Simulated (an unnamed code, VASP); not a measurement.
# BaTiO3: VASP beside the unnamed code

File INCAR:

```
PREC     = Accurate       # precision mode
ENCUT    = 1340           # plane-wave cutoff, eV
EDIFF    = 1E-6           # SCF threshold, eV
ISMEAR   = 0              # smearing method
SIGMA    = 0.05           # smearing width, eV
LREAL    = False          # projectors in reciprocal space
LASPH    = True           # aspherical terms in the spheres
NELM     = 120            # most SCF steps
ALGO     = Normal         # electronic algorithm
ISIF     = 2              # what is computed and relaxed
LWAVE    = False          # write WAVECAR
LCHARG   = False          # write CHGCAR
GGA      = PE             # functional
NBANDS   = 28             # bands
GGA_COMPAT= False
```

Contents of KPOINTS:

```
Automatic mesh
0
Gamma
  8 8 8
```

The input POSCAR:

```
BaTiO3
1.0
    4.0192501416      0.0000000000      0.0000000000
    0.0000000000      4.0192501416      0.0000000000
    0.0000000000      0.0000000000      4.0192501416
Ba Ti O
1 1 3
Direct
    0.5000000000      0.5000000000      0.5000000000
    0.0000000000      0.0000000000      0.0000000000
    0.5000000000     -0.0140744021     -0.0140744021
    0.0000000000      0.5000000000      0.0000000000
    0.0000000000      0.0000000000      0.5000000000
```

Input for the unnamed code:

```yaml
crystal:
  lattice:
    - [4.0192501416, 0.0, 0.0]
    - [0.0, 4.0192501416, 0.0]
    - [0.0, 0.0, 4.0192501416]
  atoms:
    - { symbol: Ba, position: [0.5, 0.5, 0.5] }
    - { symbol: Ti, position: [0.0, 0.0, 0.0] }
    - { symbol: O, position: [0.5, -0.0140744021, -0.0140744021] }
    - { symbol: O, position: [0.0, 0.5, 0.0] }
    - { symbol: O, position: [0.0, 0.0, 0.5] }
basis:
  ecutwfc: 420
kpoints:
  mp_grid: { grid: [8, 8, 8] }
hamiltonian:
  xc: pbe
scf:
  occupations: { method: gaussian, width: 0.05 }
output:
  forces: true
  stress: true
  eigenvalues: true
  write_density: true
  write_potential: true
  elf: true
  volumetric_format: npy
```

Alike in both runs: task single point; functional PBE; k mesh 8 × 8 × 8; occupations gaussian, width 0.05 eV; no spin polarisation.

```csv
,VASP,unnamed code
version,VASP 6.6.1,unnamed code
potentials or method,"VASP PAW PBE potentials, release 64 (Ba_sv, Ti_sv, O_h)","scalar-relativistic, plane waves, PAW"
plane-wave cutoff (eV),1340,420
valence electrons in the cell,40,40
```

```csv
,VASP,unnamed code,unnamed code less VASP
gap on the k mesh at the Fermi level (eV),1.72,1.78,+0.060
least direct gap on the mesh (eV),1.88,1.90,+0.024
pressure (GPa),1.6,0.0,-1.56
"traceless stress, the component that is largest in VASP (GPa)",-0.07,-0.05,+0.013
rms of the force components (eV/Å),0.150,0.145,-0.0051
```

Atom by atom the forces differ by 0.009 eV/Å (rms over components).

Neither program's run includes spin-orbit coupling.

Time and hardware:

|  | VASP | unnamed code |
| --- | --- | --- |
| wall time | not given | 24 s |
| run on | 1 core | 1 thread |
| processor | Intel Xeon Platinum 8559C (Emerald Rapids) | Arm Neoverse V2 |
| launch command | `mpirun -np 1 vasp_std > vasp.out` | `dft run input.yaml --threads 1 --pin off --max-ram 2560MiB --backend cpu --events-out ev --progress --plain --runs-dir out` |

Each time is that of a single run on a host shared with other jobs, which can slow it. A time includes anything else that the run computed. The unnamed code was a development build. These times show the scale of the cost.
